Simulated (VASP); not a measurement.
# Zr4AgS8 in VASP: single point with PBE+D3(BJ)

Aim: the single point of Zr4AgS8 with PBE+D3(BJ).

Program: VASP 6.6.1. These are calculated values, not measurements. Logs are shortened: lines on timing, memory, paths and dates and some standing lists are left out, and cuts for length are marked.

**1. The cell of the first run**

The cell holds a slab with vacuum, 13 atoms: a = 7.360 Å, b = 7.360 Å, c = 13.900 Å, α = 90.00°, β = 90.00°, γ = 120.00°.

**2. Single point, PBE+D3(BJ), collinear spin**

Contents of INCAR:

```
PREC = Accurate
ENCUT = 400
EDIFF = 1E-6
ISMEAR = 0
SIGMA = 0.02
LREAL = F
LASPH = T
NELM = 200
ALGO = Normal
ISIF = 2
LWAVE = F
LCHARG = F
ISPIN = 2
MAGMOM = 0.06 0 0.06 0.05 0 0 0 0 0 0 0 0 0
LORBIT = 11
LMAXMIX = 4
GGA = PE
IVDW = 12
NBANDS = 70
GGA_COMPAT = F
NELMDL = -8
```

Contents of KPOINTS:

```
Automatic mesh
0
Gamma
  2 2 1
```

Contents of POSCAR:

```
Zr4AgS8
1.0
    7.3600000000      0.0000000000      0.0000000000
   -3.6800000000      6.3739470000      0.0000000000
    0.0000000000      0.0000000000     13.9000000000
Zr S Ag
4 8 1
Direct
    0.0188162642      0.0124064414      0.1802602158
    0.0171424268      0.5053435493      0.1802205755
    0.5209933103      0.0127108054      0.1811650360
    0.5136247794      0.4995520044      0.1805507914
    0.3492962596      0.1716398018      0.2882955396
    0.1849149784      0.3435449024      0.0758376978
    0.3668157176      0.6780947504      0.2907106475
    0.1848722915      0.8421739308      0.0791271223
    0.8532462179      0.1781378163      0.2880226619
    0.6869623017      0.3432311251      0.0759299281
    0.8392376708      0.6783484394      0.2889859712
    0.6829111873      0.8397740050      0.0792663309
    0.1012820466      0.6741217020      0.3922028058
```

Potentials or basis: VASP PAW PBE potentials, release 64 (Zr_sv, S, Ag).

Run with:

```
> cat potpaw_PBE.64/Zr_sv/POTCAR potpaw_PBE.64/S/POTCAR potpaw_PBE.64/Ag/POTCAR > POTCAR
> mpirun -np 1 vasp_std > vasp.out
```

OUTCAR:

```text
PREC = Accurate
   ENCUT = 400
   EDIFF = 1E-6
   ISMEAR = 0
   LREAL = F
   LASPH = T
   NELM = 200
   ISIF = 2
   ISPIN = 2
   LORBIT = 11
   GGA = PE
   IVDW = 12
   NELMDL = -8
 IVDW          = 12

 ion  position               nearest neighbor table
   1  0.019  0.012  0.180-  12 2.56   6 2.56   8 2.56   5 2.59   9 2.59  11 2.61   4 3.61   2 3.63
                             3 3.67   3 3.69   2 3.73   4 3.75
   2  0.017  0.505  0.180-   6 2.55  10 2.56   8 2.57   9 2.57  11 2.70   7 2.71  13 3.14   1 3.63
                             3 3.64   4 3.68   4 3.68   3 3.72   1 3.73
   3  0.521  0.013  0.181-  12 2.56  10 2.56   8 2.57   5 2.58   9 2.59   7 2.62   4 3.61   2 3.64
                             1 3.67   1 3.69   2 3.72   4 3.75
   4  0.514  0.500  0.181-   6 2.55  10 2.56  11 2.57   5 2.57   7 2.58  12 2.59   3 3.61   1 3.61
                             2 3.68   2 3.68   1 3.75   3 3.75
   5  0.349  0.172  0.288-   4 2.57   3 2.58   1 2.59
   6  0.185  0.344  0.076-   4 2.55   2 2.55   1 2.56
   7  0.367  0.678  0.291-  13 2.40   4 2.58   3 2.62   2 2.71
   8  0.185  0.842  0.079-   1 2.56   2 2.57   3 2.57
   9  0.853  0.178  0.288-   2 2.57   3 2.59   1 2.59
  10  0.687  0.343  0.076-   2 2.56   4 2.56   3 2.56
  11  0.839  0.678  0.289-  13 2.42   4 2.57   1 2.61   2 2.70
  12  0.683  0.840  0.079-   1 2.56   3 2.56   4 2.59
  13  0.101  0.674  0.392-   7 2.40  11 2.42   2 3.14

  LATTYP: Found a hexagonal cell.
 ALAT       =     7.3600000000
 C/A-ratio  =     1.8885869565

  Lattice vectors:

 A1 = (   7.3600000000,   0.0000000000,   0.0000000000)
 A2 = (  -3.6800000000,   6.3739470000,   0.0000000000)
 A3 = (   0.0000000000,   0.0000000000,  13.9000000000)

Analysis of symmetry for initial positions (statically):
=====================================================================
 Subroutine PRICEL returns:
 Original cell was already a primitive cell.

 Routine SETGRP: Setting up the symmetry group for a
 hexagonal supercell.

 Subroutine GETGRP returns: Found  1 space group operations
 (whereof  1 operations were pure point group operations)
 out of a pool of 24 trial point group operations.

The static configuration has the point symmetry C_1 .

Analysis of symmetry for dynamics (positions and initial velocities):
=====================================================================
 Subroutine PRICEL returns:
 Original cell was already a primitive cell.

 Routine SETGRP: Setting up the symmetry group for a
 hexagonal supercell.

 Subroutine GETGRP returns: Found  1 space group operations
 (whereof  1 operations were pure point group operations)
 out of a pool of 24 trial point group operations.

The dynamic configuration has the point symmetry C_1 .

[... 446 lines left out ...]
  band No.  band energies     occupation
      1     -49.8422      1.00000
      2     -49.7810      1.00000
      3     -49.7384      1.00000
      4     -49.7291      1.00000
      5     -27.9864      1.00000
      6     -27.9776      1.00000
[... 261 lines left out ...]
     64       2.4223      0.00000
     65       2.5402      0.00000
 [bands above 65 left out]

------------------------ aborting loop because EDIFF is reached ----------------------------------------

 Edisp (eV)   -3.31373

 E8    (eV) :    -1.4909

  FORCE on cell =-STRESS in cart. coord.  units (eV):
  Direction    XX          YY          ZZ          XY          YZ          ZX
  --------------------------------------------------------------------------------------
  -------------------------------------------------------------------------------------
  Total      -1.65661    -3.26873    -0.06094     0.00792    -0.15527    -0.04491
  in kB      -4.07034    -8.03136    -0.14973     0.01947    -0.38150    -0.11035
  external pressure =       -4.08 kB  Pullay stress =        0.00 kB

 VOLUME and BASIS-vectors are now :
 -----------------------------------------------------------------------------
  energy-cutoff  :      400.00
  volume of cell :      652.08
      direct lattice vectors                 reciprocal lattice vectors
     7.360000000  0.000000000  0.000000000     0.135869565  0.078444330  0.000000000
    -3.680000000  6.373947000  0.000000000     0.000000000  0.156888659  0.000000000
     0.000000000  0.000000000 13.900000000     0.000000000  0.000000000  0.071942446

 POSITION                                       TOTAL-FORCE (eV/Angst)
 -----------------------------------------------------------------------------------
      0.09283      0.07908      2.50562         0.000830     -0.012833      0.024448
     -1.73350      3.22103      2.50507        -0.027351      0.026787      0.041867
      3.78773      0.08102      2.51819         0.008318     -0.009760      0.010916
      1.94193      3.18412      2.50966         0.007851     -0.007754     -0.029005
      1.93919      1.09402      4.00731        -0.005451      0.003439      0.000815
      0.09673      2.18974      1.05414        -0.045362      0.014399     -0.067746
      0.20438      4.32214      4.04088         0.033367      0.008316     -0.036413
     -1.73854      5.36797      1.09987         0.018276     -0.003498     -0.004270
      5.62434      1.13544      4.00352         0.000453      0.032757      0.004113
      3.79295      2.18774      1.05543         0.007863      0.009963     -0.048866
      3.68047      4.32376      4.01690         0.063927      0.008276      0.124447
      1.93586      5.35267      1.10180         0.006971     -0.000213     -0.025143
     -1.73533      4.29682      5.45162        -0.069692     -0.069880      0.004838
 -----------------------------------------------------------------------------------
    total drift:                                0.000019     -0.000196      0.000726

  FREE ENERGIE OF THE ION-ELECTRON SYSTEM (eV)
  ---------------------------------------------------
  free  energy   TOTEN  =       -90.2368896140 eV

  energy  without entropy=      -90.2367140836  energy(sigma->0) =      -90.23680185

 total charge

# of ion       s       p       d       tot
------------------------------------------
    1        2.168   6.018   1.448   9.635
    2        2.163   6.013   1.448   9.624
    3        2.168   6.018   1.446   9.632
    4        2.167   6.016   1.466   9.649
    5        1.340   2.418   0.000   3.758
    6        1.343   2.416   0.000   3.760
    7        1.327   2.426   0.000   3.753
    8        1.341   2.418   0.000   3.759
    9        1.340   2.415   0.000   3.755
   10        1.343   2.415   0.000   3.758
   11        1.327   2.429   0.000   3.756
   12        1.342   2.416   0.000   3.757
   13        0.304   0.194   9.303   9.801
--------------------------------------------------
tot         19.674  43.612  15.112  78.398

 magnetization (x)

# of ion       s       p       d       tot
------------------------------------------
    1        0.001   0.000   0.052   0.053
    2        0.003   0.001   0.077   0.080
    3        0.001   0.000   0.054   0.056
    4        0.002   0.001   0.078   0.081
    5        0.001   0.001   0.000   0.002
    6        0.000   0.001   0.000   0.001
    7        0.000  -0.003   0.000  -0.003
    8        0.001   0.008   0.000   0.008
    9        0.001   0.002   0.000   0.003
   10       -0.000   0.000   0.000   0.000
   11        0.000  -0.002   0.000  -0.002
   12        0.001   0.010   0.000   0.011
   13        0.003   0.001   0.005   0.009
--------------------------------------------------
tot          0.013   0.020   0.266   0.300
```

OSZICAR:

```text
N       E                     dE             d eps       ncg     rms          rms(c)
DAV:   1     0.873997410728E+03    0.87400E+03   -0.41328E+04  1240   0.104E+03
DAV:   2     0.287199474260E+01   -0.87113E+03   -0.84648E+03  1420   0.293E+02
[... 22 lines left out ...]
DAV:  25    -0.869231487365E+02   -0.96797E-05   -0.74339E-07   912   0.151E-03    0.142E-03
DAV:  26    -0.869231534126E+02   -0.46761E-05   -0.38166E-07   896   0.104E-03    0.598E-04
DAV:  27    -0.869231563874E+02   -0.29748E-05   -0.35163E-07   912   0.870E-04    0.434E-04
DAV:  28    -0.869231579081E+02   -0.15206E-05   -0.15882E-07   912   0.619E-04    0.373E-04
DAV:  29    -0.869231589620E+02   -0.10540E-05   -0.75450E-08   896   0.464E-04    0.209E-04
DAV:  30    -0.869231595923E+02   -0.63026E-06   -0.48969E-08   896   0.373E-04
   1 F= -.90236890E+02 E0= -.90236802E+02  d E =-.175530E-03  mag=     0.4968
```

stdout:

```text
POSCAR found type information on POSCAR ZrS Ag
 POSCAR found :  3 types and      13 ions
 scaLAPACK will be used
 LDA part: xc-table for (Slater+PW92), standard interpolation
 POSCAR, INCAR and KPOINTS ok, starting setup
 FFT: planning ... GRIDC
 FFT: planning ... GRID_SOFT
 FFT: planning ... GRID
 WAVECAR not read
 entering main loop
```

Run time: 13 min. Hardware: 1 thread of Intel Xeon 8259CL, shared host; peak memory 0.76 GiB.

What came out:

| Item | Value |
| --- | --- |
| Free energy | -90.2369 eV |
| Largest force | 0.140 eV/Å |
| Net moment | 0.50 μB per cell |
| Site moments | Zr +0.05, +0.08, +0.06 (each value once); S +0.00, -0.00, +0.01 (each value once); Ag +0.01 μB |
| Valence electrons inside the program's atomic spheres | Zr 9.63, 9.62, 9.65 (each value once); S 3.76, 3.75 (each value once); Ag 9.80 |
| Dispersion energy per atom | -0.255 eV |

Forces in eV/Å, atoms in the order of the input:
```
Zr   0.001 -0.013  0.024
Zr  -0.027  0.027  0.042
Zr   0.008 -0.010  0.011
Zr   0.008 -0.008 -0.029
S   -0.005  0.003  0.001
S   -0.045  0.014 -0.068
S    0.033  0.008 -0.036
S    0.018 -0.003 -0.004
S    0.000  0.033  0.004
S    0.008  0.010 -0.049
S    0.064  0.008  0.124
S    0.007  0.000 -0.025
Ag  -0.070 -0.070  0.005
```

Caveat: the k points lie up to 0.49 Å⁻¹ apart; there is no dipole correction, which matters where the two faces differ.
